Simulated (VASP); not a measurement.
# Si4Ge2Ir (P4/mmm) in VASP: further runs, part 2 of 2

VASP 6.6.1.

## 4. Relaxation of shape and atoms at fixed volume, PBE (17.44 Å³/atom)

This run uses another cell than the first one, of 17.44 Å³/atom.

File INCAR:

```
SYSTEM = Si4Ge2Ir
ALGO = Normal
EDIFF = 1E-7
EDIFFG = -0.01
ENCUT = 500
GGA = PE
GGA_COMPAT = .False.
IBRION = 2
ISIF = 4
ISMEAR = 0
LASPH = .True.
LCHARG = .False.
LREAL = .False.
LWAVE = .False.
NELM = 120
NELMIN = 4
NSW = 50
PREC = Accurate
SIGMA = 0.1
```

File KPOINTS:

```
k-points
0
Gamma
  8 8 4
  0 0 0
```

File POSCAR:

```
Si4Ge2Ir
1.0
    3.9593117679      0.0000000000      0.0000000000
    0.0000000000      3.9593117679      0.0000000000
    0.0000000000      0.0000000000      7.7879767459
Si Ge Ir
4 2 1
Direct
    0.0000000000      0.5000000000      0.8235138260
    0.5000000000      0.0000000000      0.8235138260
    0.0000000000      0.5000000000      0.1764861740
    0.5000000000      0.0000000000      0.1764861740
    0.0000000000      0.0000000000      0.6476623102
    0.0000000000      0.0000000000      0.3523376898
    0.5000000000      0.5000000000      0.0000000000
```

The run is started by

```bash
> cat potpaw_PBE.64/Si/POTCAR potpaw_PBE.64/Ge_d/POTCAR potpaw_PBE.64/Ir/POTCAR > POTCAR
> mpirun -np 1 vasp_std > vasp.out
```

It took 12 min on 1 thread of Oxide Virtual Turin-like, shared host; peak memory 0.3 GiB.

The run converged. Its results:

| Quantity | Value |
| --- | --- |
| Free energy | -39.0175 eV |
| Energy gained by relaxing | 0.9 meV/atom |
| Ionic steps | 6 |
| Pressure after relaxing | 15.1 GPa |
| Largest force after relaxing | 0.005 eV/Å |
| Band gap on the k mesh | zero (an odd number of electrons rules out a gap without spin polarisation) |

Forces on the atoms (eV/Å):
```
Si   0.000  0.000  0.004
Si   0.000  0.000  0.004
Si   0.000  0.000 -0.004
Si   0.000  0.000 -0.004
Ge   0.000  0.000 -0.005
Ge   0.000  0.000  0.005
Ir   0.000  0.000  0.000
```

Step by step:
```csv
step,energy change (eV),largest force (eV/Å),pressure (GPa),volume (Å³)
1,0.0000,0.2008,15.57,122.09
2,-0.0053,0.0712,15.23,122.09
3,-0.0055,0.0987,15.16,122.09
4,-0.0059,0.0774,15.07,122.09
5,-0.0062,0.0102,15.10,122.09
6,-0.0063,0.0048,15.10,122.09
```

Final structure:
```
Si Ge Ir
1.0
     3.95355    0.00000    0.00000
     0.00000    3.95355    0.00000
     0.00000    0.00000    7.81069
Si Ge Ir
4 2 1
Direct
  0.00000 0.50000 0.82197
  0.50000 0.00000 0.82197
  0.00000 0.50000 0.17803
  0.50000 0.00000 0.17803
  0.00000 0.00000 0.64626
  0.00000 0.00000 0.35374
  0.50000 0.50000 0.00000
```

Levels at points of the mesh, in eV from the Fermi level:
```tsv
k point	band 23	band 24	band 25	band 26	band 27	band 28	band 29	band 30
(0.00, 0.00, 0.00)	-3.26	-1.84	-1.84	-1.81	0.01	0.01	0.35	0.62
(0.50, 0.00, 0.00)	-2.55	-2.14	-1.74	-1.06	-0.97	0.04	0.64	1.72
(0.50, 0.50, 0.00)	-3.83	-3.83	-3.58	-3.32	-0.01	1.38	2.49	2.49
(0.00, 0.00, 0.50)	-2.56	-2.56	-1.56	-1.18	0.35	0.68	1.36	1.36
(0.50, 0.00, 0.50)	-3.13	-2.65	-1.72	-1.44	-1.00	-0.21	1.35	1.91
(0.50, 0.50, 0.50)	-4.45	-3.78	-3.78	-3.57	0.56	1.32	1.32	2.46
```

Caveat: spin-orbit coupling is left out, which moves the levels of the heavy elements; an odd number of electrons without spin polarisation forces a metal; a magnetic or distorted state may lie lower.

## 5. Relaxation of shape and atoms at fixed volume, PBE (18.04 Å³/atom)

This run uses another cell than the first one, of 18.04 Å³/atom.

File INCAR:

```
SYSTEM = Si4Ge2Ir
PREC = Accurate ; ENCUT = 500
EDIFF = 1E-7 ; ISMEAR = 0
SIGMA = 0.1 ; LREAL = .FALSE.
LASPH = .TRUE. ; NELM = 120
ALGO = Normal ; ISIF = 4
LWAVE = .FALSE. ; LCHARG = .FALSE.
GGA = PE ; IBRION = 2
NSW = 50 ; EDIFFG = -0.01
GGA_COMPAT = .FALSE. ; NELMIN = 4
```

File KPOINTS:

```
Automatic mesh
0
G
  8 8 4
  0 0 0
```

File POSCAR:

```
Si4Ge2Ir
1.0
    4.0080917611      0.0000000000      0.0000000000
    0.0000000000      4.0080917611      0.0000000000
    0.0000000000      0.0000000000      7.8586411199
Si Ge Ir
4 2 1
Direct
    0.0000000000      0.5000000000      0.8249640559
    0.5000000000      0.0000000000      0.8249640559
    0.0000000000      0.5000000000      0.1750359441
    0.5000000000      0.0000000000      0.1750359441
    0.0000000000      0.0000000000      0.6490316576
    0.0000000000      0.0000000000      0.3509683424
    0.5000000000      0.5000000000      0.0000000000
```

The run is started by

```bash
> cat potpaw_PBE.64/Si/POTCAR potpaw_PBE.64/Ge_d/POTCAR potpaw_PBE.64/Ir/POTCAR > POTCAR
> mpirun -np 1 vasp_std > vasp.out
```

Run time: 9 min. Hardware: 1 thread of Oxide Virtual Turin-like, shared host; peak memory 0.3 GiB.

It converged, with:

```yaml
Free_energy: -39.3468 eV
Energy_gained_by_relaxing: 0.8 meV/atom
Ionic_steps: 5
Pressure_after_relaxing: 10.3 GPa
Largest_force_after_relaxing: 0.004 eV/Å
Band_gap_on_the_k_mesh: zero (an odd number of electrons rules out a gap without spin polarisation)
```

Forces in eV/Å, atoms in the order of the input:
```
Si   0.000  0.000  0.002
Si   0.000  0.000  0.002
Si   0.000  0.000 -0.002
Si   0.000  0.000 -0.002
Ge   0.000  0.000 -0.004
Ge   0.000  0.000  0.004
Ir   0.000  0.000  0.000
```

Step by step:
| step | energy change (eV) | largest force (eV/Å) | pressure (GPa) | volume (Å³) |
| --- | --- | --- | --- | --- |
| 1 | 0.0000 | 0.1861 | 10.73 | 126.25 |
| 2 | -0.0048 | 0.0751 | 10.43 | 126.25 |
| 3 | -0.0052 | 0.0854 | 10.34 | 126.25 |
| 4 | -0.0055 | 0.0515 | 10.28 | 126.25 |
| 5 | -0.0057 | 0.0036 | 10.30 | 126.25 |

Final structure:
```yaml
crystal:
  lattice:
    - [4.00605, 0.00000, 0.00000]
    - [0.00000, 4.00605, 0.00000]
    - [0.00000, 0.00000, 7.86665]
  atoms:
    - { symbol: Si, position: [0.00000, 0.50000, 0.82339] }
    - { symbol: Si, position: [0.50000, 0.00000, 0.82339] }
    - { symbol: Si, position: [0.00000, 0.50000, 0.17661] }
    - { symbol: Si, position: [0.50000, 0.00000, 0.17661] }
    - { symbol: Ge, position: [0.00000, 0.00000, 0.64771] }
    - { symbol: Ge, position: [0.00000, 0.00000, 0.35229] }
    - { symbol: Ir, position: [0.50000, 0.50000, 0.00000] }
```

Levels at points of the mesh, in eV from the Fermi level:
| k point | band 22 | band 23 | band 24 | band 25 | band 26 | band 27 | band 28 | band 29 | band 30 | band 31 |
| --- | --- | --- | --- | --- | --- | --- | --- | --- | --- | --- |
| (0.00, 0.00, 0.00) | -3.42 | -3.34 | -1.81 | -1.74 | -1.74 | 0.07 | 0.07 | 0.50 | 0.68 | 3.60 |
| (0.50, 0.00, 0.00) | -3.42 | -2.44 | -2.03 | -1.69 | -1.06 | -0.83 | 0.03 | 0.56 | 1.70 | 1.95 |
| (0.50, 0.50, 0.00) | -4.36 | -3.65 | -3.65 | -3.47 | -3.15 | -0.01 | 1.56 | 2.56 | 2.56 | 2.81 |
| (0.00, 0.00, 0.50) | -3.45 | -2.43 | -2.43 | -1.59 | -1.06 | 0.50 | 0.77 | 1.35 | 1.35 | 2.66 |
| (0.50, 0.00, 0.50) | -3.12 | -2.99 | -2.44 | -1.66 | -1.37 | -1.00 | -0.24 | 1.32 | 1.77 | 2.91 |
| (0.50, 0.50, 0.50) | -4.30 | -4.30 | -3.65 | -3.65 | -3.46 | 0.51 | 1.33 | 1.33 | 2.61 | 3.42 |

Caveat: spin-orbit coupling is left out, which moves the levels of the heavy elements; an odd number of electrons without spin polarisation forces a metal; a magnetic or distorted state may lie lower.

## 6. Summary

| task | cell | k mesh | smearing | gap on the mesh (eV) | pressure (GPa) |
| --- | --- | --- | --- | --- | --- |
| single point | a = 3.950, b = 3.950, c = 7.503 Å, 7 atoms, atomic positions A | 4 × 4 × 3 | gaussian 0.2 eV | none | 0.2 |
| relaxation of shape and atoms at fixed volume | relaxed from a = 4.178, b = 4.178, c = 8.187 Å, 7 atoms, atomic positions B | 8 × 8 × 4 | gaussian 0.1 eV | none | -2.3 |
| relaxation of shape and atoms at fixed volume | relaxed from a = 3.959, b = 3.959, c = 7.788 Å, 7 atoms, atomic positions C | 8 × 8 × 4 | gaussian 0.1 eV | none | 15.1 |
| relaxation of shape and atoms at fixed volume | relaxed from a = 4.008, b = 4.008, c = 7.859 Å, 7 atoms, atomic positions D | 8 × 8 × 4 | gaussian 0.1 eV | none | 10.3 |

Alike in all rows: level PBE; potentials or basis VASP PAW PBE potentials, release 64 (Si, Ge_d, Ir); no spin polarisation; cutoff (eV) 500.

Caveats: some runs use coarse meshes; spin-orbit coupling is left out, which moves the levels of the heavy elements; an odd number of electrons without spin polarisation forces a metal; a magnetic or distorted state may lie lower.

Absolute energies hang on the potentials; compare differences alone.
